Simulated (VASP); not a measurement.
Ga2AsP, 8 atoms in the cell. It takes space group P-4m2 (No. 115, tetragonal). The conventional cell has a = 4.009 Å, b = 4.009 Å, c = 11.322 Å, α = 90.00°, β = 90.00°, γ = 90.00°. Within 3.2 Å of P (site symmetry 2mm) lie 4 Ga at 2.43 Å. Ga (site symmetry -4m2) has 4 P at 2.43 Å within 3.2 Å. Ga (site symmetry 2mm) has 2 P at 2.43 Å and 2 As at 2.48 Å within 3.2 Å. Within 3.3 Å of Ga (site symmetry -4m2) lie 4 As at 2.48 Å. Within 3.3 Å of As (site symmetry 2mm) lie 4 Ga at 2.48 Å. 

```yaml
Program: VASP 6.6.1
Task: single point
Functional: r2SCAN
Potentials_or_basis: VASP PAW PBE potentials, release 64 (P, Ga_d, As)
Cutoff: 520 eV
k_mesh: 6 × 6 × 2
Occupations: gaussian, width 0.01 eV
Spin: no spin polarisation
Dipole_correction: no
Further_INCAR_settings: ALGO = Normal; EDIFF = 1e-07; NBANDS = 46
```

Potentials or basis: VASP PAW PBE potentials, release 64 (P, Ga_d, As).

The run is started by

```console
$ cat potpaw_PBE.64/P/POTCAR potpaw_PBE.64/Ga_d/POTCAR potpaw_PBE.64/As/POTCAR > POTCAR
$ cp INCAR.step1 INCAR
$ mpirun -np 1 vasp_std > vasp.out
$ cp INCAR.step2 INCAR
$ mpirun -np 1 vasp_std > vasp.out
```

Hardware: 1 thread of Intel Xeon 8481C (shared host).

Question: How long does it take, and how much memory?

Answer: Wall time 13 min on 1 thread of Intel Xeon 8481C, on a shared host, peak memory 0.38 GiB. Counts: k points 20.
